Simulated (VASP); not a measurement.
# Ge (P1) in VASP: relaxation of cell and atoms with PBE

Aim: the relaxation of cell and atoms of Ge with PBE.

All numbers are computed with VASP 6.6.1; they aren't measurements. Logs are shortened: lines on timing, memory, paths and dates and some standing lists are left out, and cuts for length are marked.

## 1. The cell of the first run

The typed cell holds 4 atoms: a = 2.866 Å, b = 5.499 Å, c = 5.364 Å, α = 113.45°, β = 95.85°, γ = 94.45°.

## 2. Relaxation of cell and atoms, PBE

Input file INCAR:

```
SYSTEM = Ge
  PREC = Accurate
  ENCUT = 620
  EDIFF = 1E-7
  ISMEAR = 0
  SIGMA = 0.2
  LREAL = .False.
  LASPH = .True.
  NELM = 120
  ALGO = Normal
  ISIF = 3
  LWAVE = .False.
  LCHARG = .False.
  GGA = PE
  IBRION = 2
  NSW = 80
  EDIFFG = -0.025
  GGA_COMPAT = .False.
  NELMIN = 4
  KPAR = 8
```

Input file KPOINTS:

```
Automatic mesh
0
Gamma
  8 4 4
  0 0 0
```

Input file POSCAR:

```
Ge
1.0
   -1.5366987012     -1.5636461847      1.8458884629
    4.8556619641     -1.6213765269      2.0069181392
   -1.5944290435      4.7698632530      1.8640581916
Ge
4
Direct
    0.4545026508      0.2404373584      0.2462549798
    0.9936986672      0.7422873550      0.2533581686
    0.0115026230      0.2623589579      0.7756425475
    0.5402960591      0.7549163287      0.7247443040
```

Potentials or basis: VASP PAW PBE potentials, release 64 (Ge_d).

The run is started by

```
> cat potpaw_PBE.64/Ge_d/POTCAR > POTCAR
> mpirun -np 8 vasp_std > vasp.out
```

OUTCAR:

```text
SYSTEM = Ge
   PREC = Accurate
   ENCUT = 620
   EDIFF = 1E-7
   ISMEAR = 0
   LREAL = .False.
   LASPH = .True.
   NELM = 120
   ISIF = 3
   GGA = PE
   IBRION = 2
   NSW = 80
   EDIFFG = -0.025
   NELMIN = 4

 ion  position               nearest neighbor table
   1  0.455  0.240  0.246-   3 2.76
   2  0.994  0.742  0.253-   4 2.81   3 2.86
   3  0.012  0.262  0.776-   1 2.76   2 2.86   4 2.90
   4  0.540  0.755  0.725-   2 2.81   3 2.90

  LATTYP: Found a triclinic cell.
 ALAT       =     5.3636286569
 B/A-ratio  =     1.1808794022
 C/A-ratio  =     1.4104472360
 COS(alpha) =     0.0054429518
 COS(beta)  =     0.3425388252
 COS(gamma) =     0.8929636756

  Lattice vectors:

 A1 = (   1.5944290435,  -4.7698632530,  -1.8640581916)
 A2 = (   0.0577303423,  -6.3335094377,  -0.0181697287)
 A3 = (  -0.1878355182,  -0.0211943567,  -7.5627532566)

Analysis of symmetry for initial positions (statically):
=====================================================================
 Subroutine PRICEL returns:
 Original cell was already a primitive cell.

 Routine SETGRP: Setting up the symmetry group for a
 triclinic supercell.

 Subroutine GETGRP returns: Found  1 space group operations
 (whereof  1 operations were pure point group operations)
 out of a pool of  2 trial point group operations.

The static configuration has the point symmetry C_1 .

Analysis of symmetry for dynamics (positions and initial velocities):
=====================================================================
 Subroutine PRICEL returns:
 Original cell was already a primitive cell.

 Routine SETGRP: Setting up the symmetry group for a
 triclinic supercell.

 Subroutine GETGRP returns: Found  1 space group operations
 (whereof  1 operations were pure point group operations)
 out of a pool of  2 trial point group operations.

The dynamic configuration has the point symmetry C_1 .

 Subroutine INISYM returns: Found  1 space group operations
 (whereof  1 operations are pure point group operations),
 and found     1 'primitive' translations

----------------------------------------------------------------------------------------

                                     Primitive cell

  volume of cell :      76.4916

  direct lattice vectors                    reciprocal lattice vectors
    -1.536698701 -1.563646185  1.845888463    -0.164659361 -0.160162919  0.268992437
     4.855661964 -1.621376527  2.006918139     0.153211023  0.001028117  0.128418805
    -1.594429043  4.769863253  1.864058192    -0.001898634  0.157494835  0.131832759

  length of vectors
     2.865961707  5.498548478  5.363628657     0.353725596  0.199915142  0.205397430

  position of ions in fractional coordinates (direct lattice)
     0.454502651  0.240437358  0.246254980
     0.993698667  0.742287355  0.253358169
     0.011502623  0.262358958  0.775642547
     0.540296059  0.754916329  0.724744304

  ion indices of the primitive-cell ions
   primitive index   ion index
                 1           1
                 2           2
                 3           3
                 4           4

----------------------------------------------------------------------------------------

 KPOINTS: Automatic mesh

Automatic generation of k-mesh.
 Grid dimensions read from file:
 generate k-points for:    8    4    4

 Generating k-lattice:

  Cartesian coordinates                     Fractional coordinates (reciprocal lattice)
    -0.020582420 -0.020020365  0.033624055     0.125000000  0.000000000  0.000000000
     0.038302756  0.000257029  0.032104701     0.000000000  0.250000000  0.000000000
    -0.000474659  0.039373709  0.032958190    -0.000000000  0.000000000  0.250000000

  Length of vectors
     0.044215699  0.049978786  0.051349358

  Shift w.r.t. Gamma in fractional coordinates (k-lattice)
     0.000000000  0.000000000  0.000000000

 Subroutine IBZKPT returns following result:
 ===========================================

 Found     68 irreducible k-points:

 Following reciprocal coordinates:
            Coordinates               Weight
  0.000000  0.000000  0.000000      1.000000
  0.125000 -0.000000  0.000000      2.000000
  0.250000 -0.000000  0.000000      2.000000
  0.375000  0.000000  0.000000      2.000000
  0.500000 -0.000000  0.000000      1.000000
  0.000000  0.250000  0.000000      2.000000
[... 16 lines left out ...]
  0.500000  0.000000  0.250000      2.000000
 -0.375000 -0.000000  0.250000      2.000000
 [... further k-points ...]
   k-points           NKPTS =     68   k-points in BZ     NKDIM =     68   number of bands    NBANDS=     33
   number of dos      NEDOS =    301   number of ions     NIONS =      4
   total plane-waves  NPLWV =  55296
   dimension x,y,z NGX =    24 NGY =   48 NGZ =   48
   dimension x,y,z NGXF=    48 NGYF=   96 NGZF=   96
   ions per type =               4
   NGX,Y,Z   is equivalent  to a cutoff of  13.92, 14.51, 14.88 a.u.
   NGXF,Y,Z  is equivalent  to a cutoff of  27.84, 29.03, 29.76 a.u.
 SYSTEM =  Ge
   PREC   = accura    normal or accurate (medium, high low for compatibility)
   ISTART =      0    job   : 0-new  1-cont  2-samecut
   ICHARG =      2    charge: 1-file 2-atom 10-const
   ISPIN  =      1    spin polarized calculation?
   LNONCOLLINEAR =      F non collinear calculations
   LSORBIT =      F    spin-orbit coupling
   LASPH  =      T    aspherical Exc in radial PAW
   ENCUT  =  620.0 eV  45.57 Ry    6.75 a.u.   5.82 11.16 10.89*2*pi/ulx,y,z
   NELM   =    120;   NELMIN=  4; NELMDL= -5     # of ELM steps
   EDIFF  = 0.1E-06   stopping-criterion for ELM
   LREAL  =      F    real-space projection
   EDIFFG = -.3E-01   stopping-criterion for IOM
   NSW    =     80    number of steps for IOM
   IBRION =      2    ionic relax: 0-MD 1-quasi-New 2-CG
   NFREE  =      1    steps in history (QN), initial steepest desc. (CG)
   ISIF   =      3    stress and relaxation
   ISYM   =      2    0-nonsym 1-usesym 2-fastsym
   POTIM  = 0.5000    time-step for ionic-motion
   TEBEG  =    0.0;   TEEND  =   0.0 temperature during run
   PSTRESS=    0.0 pullay stress
   NELECT =      56.0000    total number of electrons
   NUPDOWN=      -1.0000    fix difference up-down
   EMIN   =  10.00;   EMAX   =-10.00  energy-range for DOS
   EFERMI =   0.00;   METHOD = LEGACY
   ISMEAR =     0;   SIGMA  =   0.20  broadening in eV -4-tet -1-fermi 0-gaus
   EFERMI_NEDOS =   21; number of points for ismear=-14 and -15
   IALGO  =     38    algorithm
   IMIX   =      4    mixing-type and parameters
     AMIX     =   0.40;   BMIX     =  1.00
     AMIX_MAG =   1.60;   BMIX_MAG =  1.00
  volume/ion in A,a.u.               =      19.12       129.05
  Fermi-wavevector in a.u.,A,eV,Ry     =   1.475478  2.788250 29.620378  2.177036
  Thomas-Fermi vector in A             =   2.590123
   LORBIT       =      0    0 simple, 1 ext, 2 COOP (PROOUT), +10 PAW based schemes
   GGA     = PE    functional components
   LHFCALC =     F    Hartree Fock is set to
   AEXX    =    0.0000 exact exchange contribution
   IVDW    =     0    specifies the selected vdW correction
   LEPSILON=     F    determine dielectric tensor
   LRPA    =     F    only Hartree local field effects (RPA)
 conjugate gradient relaxation of ions
 non-spin polarized calculation
 Gauss-broadening in eV      SIGMA  =   0.20
  energy-cutoff  :      620.00
  volume of cell :       76.49
 maximum number of plane-waves:      2702
   NGX = 11   NGY = 23   NGZ = 21

--------------------------------------- Ionic step        1  -------------------------------------------

 number of electron      56.0000006 magnetization

 Free energy of the ion-electron system (eV)
  ---------------------------------------------------
  ext. energy  EPLUGINS =         0.00000000
  ---------------------------------------------------
  free energy    TOTEN  =       -16.73979928 eV

  energy without entropy =      -16.69809110  energy(sigma->0) =      -16.71894519

------------------------ aborting loop because EDIFF is reached ----------------------------------------

  FORCE on cell =-STRESS in cart. coord.  units (eV):
  Direction    XX          YY          ZZ          XY          YZ          ZX
  --------------------------------------------------------------------------------------
  -------------------------------------------------------------------------------------
  Total        0.6200675      0.6726846      0.6353085     -0.3018665     -0.7270745     -1.0474273
  in kB       12.9877999     14.0899047     13.3070330     -6.3228306    -15.2291439    -21.9391834
  external PRESSURE =      13.4615792 kB  Pullay stress =       0.0000000 kB
[... 95 lines left out ...]
  FREE ENERGIE OF THE ION-ELECTRON SYSTEM (eV)
  ---------------------------------------------------
  free  energy   TOTEN  =       -16.7785191223 eV

  energy  without entropy=      -16.7362180787  energy(sigma->0) =      -16.75736860

[... ionic steps 4 to 70 ...]

--------------------------------------- Ionic step       71  -------------------------------------------

 number of electron      55.9999986 magnetization

------------------------ aborting loop because EDIFF is reached ----------------------------------------

  FORCE on cell =-STRESS in cart. coord.  units (eV):
  Direction    XX          YY          ZZ          XY          YZ          ZX
  --------------------------------------------------------------------------------------
  -------------------------------------------------------------------------------------
  Total       -0.0442295      0.0072985     -0.1732863      0.0313201      0.0864040      0.0402966
  in kB       -0.9099306      0.1501507     -3.5650072      0.6443466      1.7775833      0.8290189
  external PRESSURE =      -1.4415957 kB  Pullay stress =       0.0000000 kB
[... 61 lines left out ...]
  energy  without entropy=      -17.0242818629  energy(sigma->0) =      -17.04499598

--------------------------------------- Ionic step       73  -------------------------------------------

 number of electron      55.9999989 magnetization

 Free energy of the ion-electron system (eV)
  ---------------------------------------------------
  ext. energy  EPLUGINS =         0.00000000
  ---------------------------------------------------
  free energy    TOTEN  =       -17.06640118 eV

  energy without entropy =      -17.02542288  energy(sigma->0) =      -17.04591203

 E-fermi :   6.3514     XC(G=0): -11.0819

 val. band max:        6.3177838887   @ k =   0.2500   0.2500   0.0000
 cond. band min:       6.4482359886   @ k =   0.3750   0.0000   0.2500
 fundamental gap:      0.1304520999
 Fermi energy:         6.3513517075

 k-point     1 :       0.0000    0.0000    0.0000
  band No.  band energies     occupation
      1     -18.4746      2.00000
      2     -18.4453      2.00000
      3     -18.4448      2.00000
      4     -18.4439      2.00000
      5     -18.3657      2.00000
      6     -18.3573      2.00000
[... 853 lines left out ...]
     32      10.2279      0.00000
     33      10.2524      0.00000

 [... further k-points ...]
[... 5 lines left out ...]
  --------------------------------------------------------------------------------------
  -------------------------------------------------------------------------------------
  Total       -0.0080686      0.0234248     -0.0669779      0.0301551      0.0537510      0.0072173
  in kB       -0.1662747      0.4827289     -1.3802529      0.6214228      1.1076789      0.1487309
  external PRESSURE =      -0.3545995 kB  Pullay stress =       0.0000000 kB
[... 19 lines left out ...]
  FREE ENERGIE OF THE ION-ELECTRON SYSTEM (eV)
  ---------------------------------------------------
  free  energy   TOTEN  =       -17.0664011812 eV

  energy  without entropy=      -17.0254228794  energy(sigma->0) =      -17.04591203

 reached required accuracy - stopping structural energy minimisation
```

It took 28 min on 8 MPI ranks of Intel Xeon Platinum 8259CL at 2.50GHz (Skylake/Cascade Lake), shared host; peak memory 0.38 GiB.

Results:

* Free energy: -17.0664 eV
* Relaxed volume: 19.44 Å³/atom
* Relaxed cell: a = 2.657 Å, b = 5.821 Å, c = 5.804 Å, α = 119.98°, β = 89.91°, γ = 89.83°
* Space group after relaxing (to 0.1 Å): Pmma (No. 51)
* Energy gained by relaxing: 81.7 meV/atom
* Ionic steps: 73
* Pressure after relaxing: 0.0 GPa
* Largest force after relaxing: 0.021 eV/Å
* Band gap on the k mesh: zero (bands 28 and 29 overlap by 5.80 eV)

Forces in eV/Å, atoms in the order of the input:
```
Ge   0.015  0.013  0.007
Ge  -0.015 -0.015 -0.004
Ge  -0.001  0.006 -0.005
Ge   0.001 -0.005  0.003
```

Step by step:
| step | energy change (eV) | largest force (eV/Å) | pressure (GPa) | volume (Å³) |
| --- | --- | --- | --- | --- |
| 1 | 0.0000 | 0.2482 | 1.35 | 76.49 |
| 3 | -0.0387 | 0.1826 | -0.83 | 78.81 |
| 5 | -0.0499 | 0.1978 | 0.22 | 77.24 |
| 7 | -0.0663 | 0.1295 | 0.73 | 76.70 |
| 9 | -0.0736 | 0.1368 | -0.24 | 78.02 |
| 11 | -0.0781 | 0.1233 | -0.34 | 78.11 |
| 13 | -0.0840 | 0.0888 | 0.22 | 77.55 |
| 15 | -0.0853 | 0.0744 | 0.57 | 77.20 |
| 17 | -0.0897 | 0.0600 | -0.20 | 78.30 |
| 19 | -0.0925 | 0.0710 | -0.06 | 78.11 |
| 21 | -0.0940 | 0.0703 | 0.07 | 78.00 |
| 23 | -0.0970 | 0.0912 | 0.26 | 78.08 |
| 25 | -0.1014 | 0.0998 | -0.32 | 78.97 |
| 27 | -0.1062 | 0.1589 | -0.52 | 79.89 |
| 29 | -0.1133 | 0.1357 | -0.16 | 79.07 |
| 31 | -0.1204 | 0.1552 | 0.56 | 78.46 |
| 33 | -0.1336 | 0.1297 | -0.26 | 79.63 |
| 35 | -0.1407 | 0.1079 | -0.59 | 79.95 |
| 37 | -0.1568 | 0.1587 | 0.25 | 78.97 |
| 39 | -0.1658 | 0.1940 | 0.37 | 78.85 |
| 41 | -0.1850 | 0.1604 | -0.82 | 80.27 |
| 43 | -0.2124 | 0.2296 | 0.19 | 78.70 |
| 45 | -0.2229 | 0.2118 | 0.31 | 78.30 |
| 47 | -0.2384 | 0.1897 | -0.06 | 78.44 |
| 49 | -0.2616 | 0.1462 | -0.32 | 78.63 |
| 51 | -0.2678 | 0.1425 | 0.40 | 77.84 |
| 53 | -0.2844 | 0.0935 | -0.66 | 79.08 |
| 55 | -0.2921 | 0.1121 | -0.27 | 78.50 |
| 57 | -0.2960 | 0.1087 | -0.15 | 78.31 |
| 59 | -0.2959 | 0.1153 | 1.56 | 76.39 |
| 61 | -0.3031 | 0.1033 | 0.59 | 77.51 |
| 63 | -0.3078 | 0.0876 | -0.14 | 78.34 |
| 65 | -0.3138 | 0.0873 | -0.18 | 78.27 |
| 67 | -0.3201 | 0.0763 | -0.03 | 77.98 |
| 69 | -0.3230 | 0.0413 | 0.65 | 76.83 |
| 71 | -0.3259 | 0.0241 | -0.14 | 77.88 |
| 73 | -0.3266 | 0.0215 | -0.04 | 77.75 |

Final structure:
```xyz
4
Lattice="-1.3278 -1.3289 1.8784 5.0128 -2.1102 2.0745 -2.1138 4.9991 2.0560" Properties=species:S:1:pos:R:3 pbc="T T T"
Ge   -0.3344   -0.3499    2.3599
Ge    2.2985   -1.2518    3.5568
Ge   -1.2691    2.2673    3.5530
Ge    1.1198    1.1253    4.4264
```

The gap in the log of VASP goes by the Fermi energy; the results here count the filled bands.